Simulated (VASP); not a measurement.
# WSe2 in VASP: notebook

WSe2 is run at these levels: PBE, r2SCAN; tasks: single point.

Program: VASP 6.6.1. These are calculated values, not measurements. Logs are shortened: lines on timing, memory, paths and dates and some standing lists are left out, and cuts for length are marked.

### Step 1. The cell of the first run

The cell holds a slab with vacuum, 6 atoms: a = 3.298 Å, b = 3.298 Å, c = 44.816 Å, α = 90.00°, β = 90.00°, γ = 120.00°.

### Step 2. Single point, PBE

Input file INCAR:

```
PREC = Accurate
ENCUT = 400
EDIFF = 1E-6
ISMEAR = 0
SIGMA = 0.01
LREAL = F
LASPH = T
NELM = 120
ALGO = Normal
ISIF = 2
LWAVE = F
LCHARG = F
LDIPOL = T
IDIPOL = 3
DIPOL = 0.5 0.5 0.312
GGA = PE
NBANDS = 35
GGA_COMPAT = F
NELMDL = -8
```

Input file KPOINTS:

```
regular mesh
0
Gamma
  12 12 1
```

Input file POSCAR:

```
WSe2
1.0
    3.2981433272      0.0000000000      0.0000000000
   -1.6490716636      2.8562759067      0.0000000000
    0.0000000000      0.0000000000     44.8155508752
W Se
2 4
Direct
    0.3333333333      0.6666666667      0.2323925312
    0.0000000000      0.0000000000      0.3923905954
    0.6666666667      0.3333333333      0.2695663017
    0.6666666667      0.3333333333      0.1952397137
    0.6666666667      0.3333333333      0.4295434129
    0.6666666667      0.3333333333      0.3552168250
```

Potentials or basis: VASP PAW PBE potentials, release 64 (W_sv, Se).

Started as:

```sh
$ cat potpaw_PBE.64/W_sv/POTCAR potpaw_PBE.64/Se/POTCAR > POTCAR
$ mpirun -np 1 vasp_std > vasp.out
```

OUTCAR:

```text
PREC = Accurate
   ENCUT = 400
   EDIFF = 1E-6
   ISMEAR = 0
   LREAL = F
   LASPH = T
   NELM = 120
   ISIF = 2
   GGA = PE
   NELMDL = -8

 ion  position               nearest neighbor table
   1  0.333  0.667  0.232-   4 2.53   4 2.53   4 2.53   3 2.53   3 2.53   3 2.53
   2  0.000  0.000  0.392-   5 2.53   5 2.53   5 2.53   6 2.53   6 2.53   6 2.53
   3  0.667  0.333  0.270-   1 2.53   1 2.53   1 2.53
   4  0.667  0.333  0.195-   1 2.53   1 2.53   1 2.53
   5  0.667  0.333  0.430-   2 2.53   2 2.53   2 2.53
   6  0.667  0.333  0.355-   2 2.53   2 2.53   2 2.53

  LATTYP: Found a hexagonal cell.
 ALAT       =     3.2981433272
 C/A-ratio  =    13.5881150178

  Lattice vectors:

 A1 = (   3.2981433272,   0.0000000000,   0.0000000000)
 A2 = (  -1.6490716636,   2.8562759067,   0.0000000000)
 A3 = (   0.0000000000,   0.0000000000,  44.8155508752)

Analysis of symmetry for initial positions (statically):
=====================================================================
 Subroutine PRICEL returns:
 Original cell was already a primitive cell.

 Routine SETGRP: Setting up the symmetry group for a
 hexagonal supercell.

 Subroutine GETGRP returns: Found 12 space group operations
 (whereof  6 operations were pure point group operations)
 out of a pool of 24 trial point group operations.

The static configuration has the point symmetry C_3v.
 The point group associated with its full space group is D_3d.

Analysis of symmetry for dynamics (positions and initial velocities):
=====================================================================
 Subroutine PRICEL returns:
 Original cell was already a primitive cell.

 Routine SETGRP: Setting up the symmetry group for a
 hexagonal supercell.

 Subroutine GETGRP returns: Found 12 space group operations
 (whereof  6 operations were pure point group operations)
 out of a pool of 24 trial point group operations.

The dynamic configuration has the point symmetry C_3v.
 The point group associated with its full space group is D_3d.

 Subroutine INISYM returns: Found 12 space group operations
 (whereof  6 operations are pure point group operations),
 and found     1 'primitive' translations

----------------------------------------------------------------------------------------

                                     Primitive cell

  volume of cell :     422.1807

  direct lattice vectors                    reciprocal lattice vectors
     3.298143327  0.000000000  0.000000000     0.303200892  0.175053117  0.000000000
    -1.649071664  2.856275907  0.000000000     0.000000000  0.350106234  0.000000000
     0.000000000  0.000000000 44.815550875     0.000000000  0.000000000  0.022313683

  length of vectors
     3.298143327  3.298143327 44.815550875     0.350106234  0.350106234  0.022313683

  position of ions in fractional coordinates (direct lattice)
     0.333333333  0.666666667  0.232392531
     0.000000000  0.000000000  0.392390595
     0.666666667  0.333333333  0.269566302
     0.666666667  0.333333333  0.195239714
     0.666666667  0.333333333  0.429543413
     0.666666667  0.333333333  0.355216825

  ion indices of the primitive-cell ions
   primitive index   ion index
                 1           1
                 2           2
                 3           3
                 4           4
                 5           5
                 6           6

----------------------------------------------------------------------------------------

 KPOINTS: regular mesh

Automatic generation of k-mesh.
 Grid dimensions read from file:
 generate k-points for:   12   12    1

 Generating k-lattice:

  Cartesian coordinates                     Fractional coordinates (reciprocal lattice)
     0.025266741  0.014587760  0.000000000     0.083333333  0.000000000  0.000000000
     0.000000000  0.029175519  0.000000000     0.000000000  0.083333333  0.000000000
     0.000000000  0.000000000  0.022313683     0.000000000  0.000000000  1.000000000

  Length of vectors
     0.029175519  0.029175519  0.022313683

  Shift w.r.t. Gamma in fractional coordinates (k-lattice)
     0.000000000  0.000000000  0.000000000

 Subroutine IBZKPT returns following result:
 ===========================================

 Found     19 irreducible k-points:

 Following reciprocal coordinates:
            Coordinates               Weight
  0.000000  0.000000  0.000000      1.000000
  0.083333  0.000000  0.000000      6.000000
  0.166667  0.000000  0.000000      6.000000
  0.250000  0.000000  0.000000      6.000000
  0.333333  0.000000  0.000000      6.000000
  0.416667  0.000000  0.000000      6.000000
[... 11 lines left out ...]
  0.333333  0.250000  0.000000     12.000000
  0.333333  0.333333  0.000000      2.000000
   k-points           NKPTS =     19   k-points in BZ     NKDIM =     19   number of bands    NBANDS=     35
   number of dos      NEDOS =    301   number of ions     NIONS =      6
   total plane-waves  NPLWV = 169344
   dimension x,y,z NGX =    24 NGY =   24 NGZ =  294
   dimension x,y,z NGXF=    48 NGYF=   48 NGZF=  588
   ions per type =               2   4
   NGX,Y,Z   is equivalent  to a cutoff of  12.10, 12.10, 10.91 a.u.
   NGXF,Y,Z  is equivalent  to a cutoff of  24.19, 24.19, 21.81 a.u.
 SYSTEM =  unknown system
   PREC   = accura    normal or accurate (medium, high low for compatibility)
   ISTART =      0    job   : 0-new  1-cont  2-samecut
   ICHARG =      2    charge: 1-file 2-atom 10-const
   ISPIN  =      1    spin polarized calculation?
   LNONCOLLINEAR =      F non collinear calculations
   LSORBIT =      F    spin-orbit coupling
   LASPH  =      T    aspherical Exc in radial PAW
   ENCUT  =  400.0 eV  29.40 Ry    5.42 a.u.   5.38  5.38 73.08*2*pi/ulx,y,z
   NELM   =    120;   NELMIN=  2; NELMDL= -8     # of ELM steps
   EDIFF  = 0.1E-05   stopping-criterion for ELM
   LREAL  =      F    real-space projection
[... 7 lines left out ...]
   TEBEG  =    0.0;   TEEND  =   0.0 temperature during run
   PSTRESS=    0.0 pullay stress
   NELECT =      52.0000    total number of electrons
   NUPDOWN=      -1.0000    fix difference up-down
   EMIN   =  10.00;   EMAX   =-10.00  energy-range for DOS
   EFERMI =   0.00;   METHOD = LEGACY
   ISMEAR =     0;   SIGMA  =   0.01  broadening in eV -4-tet -1-fermi 0-gaus
   EFERMI_NEDOS =   21; number of points for ismear=-14 and -15
   IALGO  =     38    algorithm
   IMIX   =      4    mixing-type and parameters
     AMIX     =   0.40;   BMIX     =  1.00
     AMIX_MAG =   1.60;   BMIX_MAG =  1.00
  volume/ion in A,a.u.               =      70.36       474.84
  Fermi-wavevector in a.u.,A,eV,Ry     =   0.814535  1.539248  9.027022  0.663467
  Thomas-Fermi vector in A             =   1.924460
   LORBIT       =      0    0 simple, 1 ext, 2 COOP (PROOUT), +10 PAW based schemes
   GGA     = PE    functional components
   LHFCALC =     F    Hartree Fock is set to
   AEXX    =    0.0000 exact exchange contribution
   IVDW    =     0    specifies the selected vdW correction
   LEPSILON=     F    determine dielectric tensor
   LRPA    =     F    only Hartree local field effects (RPA)
 non-spin polarized calculation
 Gauss-broadening in eV      SIGMA  =   0.01
  energy-cutoff  :      400.00
  volume of cell :      422.18
 maximum number of plane-waves:      7815
 NGX is ok and might be reduce to    24
   NGX = 11   NGY = 11   NGZ =147

 number of electron      51.9999991 magnetization

 dipolmoment           0.000000      0.000000     -0.000003 electrons x Angstroem

 Free energy of the ion-electron system (eV)
  ---------------------------------------------------
  ext. energy  EPLUGINS =         0.00000000
  ---------------------------------------------------
  free energy    TOTEN  =       -43.19826799 eV

  energy without entropy =      -43.19826799  energy(sigma->0) =      -43.19826799

 E-fermi :  -1.8680     XC(G=0):  -3.4054

 val. band max:       -1.9190803689   @ k =   0.3333   0.3333   0.0000
 cond. band min:      -0.3305781150   @ k =   0.1667   0.1667   0.0000
 fundamental gap:      1.5885022540
 Fermi energy:        -1.8680218166

 k-point     1 :       0.0000    0.0000    0.0000
  band No.  band energies     occupation
      1     -75.9437      2.00000
      2     -75.9437      2.00000
      3     -40.1854      2.00000
      4     -40.1854      2.00000
      5     -40.0674      2.00000
      6     -40.0674      2.00000
[... 27 lines left out ...]
     34       1.2783      0.00000
     35       2.4480      0.00000

 k-point     2 :       0.0833    0.0000    0.0000
  band No.  band energies     occupation
      1     -75.9431      2.00000
      2     -75.9431      2.00000
      3     -40.1825      2.00000
      4     -40.1825      2.00000
      5     -40.0828      2.00000
      6     -40.0828      2.00000
[... 27 lines left out ...]
     34       1.2627      0.00000
     35       2.7870      0.00000

 k-point     3 :       0.1667    0.0000    0.0000
  band No.  band energies     occupation
      1     -75.9412      2.00000
      2     -75.9412      2.00000
      3     -40.1744      2.00000
      4     -40.1744      2.00000
      5     -40.1247      2.00000
      6     -40.1247      2.00000
[... 27 lines left out ...]
     34       1.6803      0.00000
     35       3.2374      0.00000
[... 533 lines left out ...]
 k-point    18 :       0.3333    0.2500    0.0000
  band No.  band energies     occupation
      1     -75.9329      2.00000
      2     -75.9329      2.00000
      3     -40.2545      2.00000
      4     -40.2545      2.00000
      5     -40.1862      2.00000
      6     -40.1862      2.00000
[... 27 lines left out ...]
     34       3.0186      0.00000
     35       3.4713      0.00000

 k-point    19 :       0.3333    0.3333    0.0000
  band No.  band energies     occupation
      1     -75.9325      2.00000
      2     -75.9325      2.00000
      3     -40.2371      2.00000
      4     -40.2371      2.00000
      5     -40.2130      2.00000
      6     -40.2130      2.00000
[... 27 lines left out ...]
     34       3.2483      0.00000
     35       3.8180      0.00000

------------------------ aborting loop because EDIFF is reached ----------------------------------------

 vacuum level on the upper side and lower side of the slab       (xc-potential included)        -0.134        -0.135

  FORCE on cell =-STRESS in cart. coord.  units (eV):
  Direction    XX          YY          ZZ          XY          YZ          ZX
  --------------------------------------------------------------------------------------
  -------------------------------------------------------------------------------------
  Total        2.2893249      2.2893249      3.1382018      0.0000000     -0.0000000     -0.0000000
  in kB        8.6879955      8.6879955     11.9094862      0.0000000     -0.0000000     -0.0000000
  external PRESSURE =       9.7618257 kB  Pullay stress =       0.0000000 kB

 VOLUME and BASIS-vectors are now :
 -----------------------------------------------------------------------------
  energy-cutoff  :      400.00
  volume of cell :      422.18
      direct lattice vectors                 reciprocal lattice vectors
     3.298143327  0.000000000  0.000000000     0.303200892  0.175053117  0.000000000
    -1.649071664  2.856275907  0.000000000     0.000000000  0.350106234  0.000000000
     0.000000000  0.000000000 44.815550875     0.000000000  0.000000000  0.022313683

 POSITION                                       TOTAL-FORCE (eV/Angst)
 -----------------------------------------------------------------------------------
     -0.00000      1.90418     10.41480         0.000000      0.000000     -0.008793
      0.00000      0.00000     17.58520        -0.000000     -0.000000      0.008793
      1.64907      0.95209     12.08076        -0.000000      0.000000      0.344456
      1.64907      0.95209      8.74978         0.000000     -0.000000     -0.423741
      1.64907      0.95209     19.25022        -0.000000      0.000000      0.423741
      1.64907      0.95209     15.91924         0.000000      0.000000     -0.344456
 -----------------------------------------------------------------------------------
    total drift:                                0.000000      0.000000      0.000181

  FREE ENERGIE OF THE ION-ELECTRON SYSTEM (eV)
  ---------------------------------------------------
  free  energy   TOTEN  =       -43.1982679902 eV

  energy  without entropy=      -43.1982679902  energy(sigma->0) =      -43.19826799

 vacuum level on the upper side and lower side of the slab         3.077         3.076
```

It took 14 min on 1 thread of Oxide Virtual Turin-like, shared host; peak memory 0.47 GiB.

Results:

* Free energy: -43.1983 eV
* Largest force: 0.424 eV/Å
* Band gap on the k mesh: 1.59 eV

Forces on the atoms (eV/Å):
```
W    0.000  0.000 -0.009
W    0.000  0.000  0.009
Se   0.000  0.000  0.344
Se   0.000  0.000 -0.424
Se   0.000  0.000  0.424
Se   0.000  0.000 -0.344
```

Caveat: spin-orbit coupling is left out, which moves the levels of the heavy elements.

### Step 3. Single point, r2SCAN

POSCAR is that of step 2.

Input file INCAR.step1:

```
PREC = Accurate
ENCUT = 440
ISMEAR = 0
SIGMA = 0.01
LREAL = F
LASPH = T
NELM = 120
LDIPOL = T
IDIPOL = 3
DIPOL = 0.5 0.5 0.312
NBANDS = 35
GGA = PE
ALGO = Normal
EDIFF = 1E-5
LWAVE = T
LCHARG = F
GGA_COMPAT = F
NELMDL = -8
```

Input file INCAR.step2:

```
PREC = Accurate
ENCUT = 440
EDIFF = 1E-6
ISMEAR = 0
SIGMA = 0.01
LREAL = F
LASPH = T
NELM = 120
ALGO = Normal
ISIF = 2
LWAVE = F
LCHARG = F
LDIPOL = T
IDIPOL = 3
DIPOL = 0.5 0.5 0.312
METAGGA = R2SCAN
LMIXTAU = T
NBANDS = 35
ISTART = 1
GGA_COMPAT = F
```

Input file KPOINTS:

```
Automatic mesh
0
Gamma
  12 12 1
```

Potentials or basis: VASP PAW PBE potentials, release 64 (W_sv, Se).

Started as:

```sh
$ cat potpaw_PBE.64/W_sv/POTCAR potpaw_PBE.64/Se/POTCAR > POTCAR
$ cp INCAR.step1 INCAR
$ mpirun -np 1 vasp_std > vasp.out
$ cp INCAR.step2 INCAR
$ mpirun -np 1 vasp_std > vasp.out
```

It took 47 min on 1 thread of Oxide Virtual Turin-like, shared host; peak memory 0.54 GiB.

The run converged. Its results:

```
Free energy            : -163.5022 eV
Largest force          : 0.077 eV/Å
Band gap on the k mesh : 1.71 eV
```

Forces in eV/Å, atoms in the order of the input:
```
W    0.000  0.000 -0.012
W    0.000  0.000  0.012
Se   0.000  0.000  0.023
Se   0.000  0.000 -0.077
Se   0.000  0.000  0.077
Se   0.000  0.000 -0.023
```

Levels at points of the mesh, in eV from the valence-band top:
```tsv
k point	band 22	band 23	band 24	band 25	band 26	band 27	band 28	band 29	band 30	band 31
(0.00, 0.00, 0.00)	-1.35	-1.34	-1.34	-0.46	-0.06	3.11	3.11	3.14	3.14	3.29
(0.50, 0.00, 0.00)	-2.12	-1.10	-1.07	-1.04	-0.97	2.56	2.57	2.88	2.99	4.04
```

Caveat: the PAW data sets were made with another functional, which shifts forces and pressure a little; spin-orbit coupling is left out, which moves the levels of the heavy elements.
